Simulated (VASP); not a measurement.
Set up this calculation in VASP 6.6.1, as the native input.

```
Task                   : single point
Functional             : PBEsol
Potentials or basis    : VASP PAW PBE potentials, release 64 (Na_pv, H, F)
Cutoff                 : 600 eV
k mesh                 : 14 × 14 × 14
Occupations            : methfessel-paxton, width 0.05 eV
Spin                   : no spin polarisation
Dipole correction      : no
Further INCAR settings : ALGO = Normal; EDIFF = 1e-06; NBANDS = 19
```

The structure of NaHF2 lies in POSCAR:

```
NaHF2
1.0
    1.7405736490      1.0049206648      4.5742715289
   -1.7405736490      1.0049206648      4.5742715289
    0.0000000000     -2.0098413295      4.5742715289
Na H F
1 1 2
Direct
    0.0000000000      0.0000000000      0.0000000000
    0.5000000000      0.5000000000      0.5000000000
    0.4168031874      0.4168031874      0.4168031874
    0.5831968126      0.5831968126      0.5831968126
```

These files were run (other wordings do the same):

INCAR

```
SYSTEM = NaHF2
  PREC = Accurate
  ENCUT = 600
  EDIFF = 1E-6
  ISMEAR = 1
  SIGMA = 0.05
  LREAL = .False.
  LASPH = .True.
  NELM = 120
  ALGO = Normal
  ISIF = 2
  LWAVE = .False.
  LCHARG = .True.
  GGA = PS
  LELF = .True.
  LVHAR = .True.
  NBANDS = 19
  GGA_COMPAT = .False.
```

KPOINTS

```
regular mesh
0
Gamma
  14 14 14
  0 0 0
```

Potentials or basis: VASP PAW PBE potentials, release 64 (Na_pv, H, F).

The run is started by

```bash
$ cat potpaw_PBE.64/Na_pv/POTCAR potpaw_PBE.64/H/POTCAR potpaw_PBE.64/F/POTCAR > POTCAR
$ mpirun -np 1 vasp_std > vasp.out
```

It gave:

The pressure is -0.1 GPa, the largest force is 0.067 eV/Å and the band gap on the k mesh is 6.88 eV (least direct gap 7.05 eV).

Caveat: the PAW data sets were made with another functional, which shifts forces and pressure a little.

Run time: 3 min on 1 thread of Intel(R) Xeon(R) 6975P-C (Granite Rapids) (shared host), peak memory 0.43 GiB.
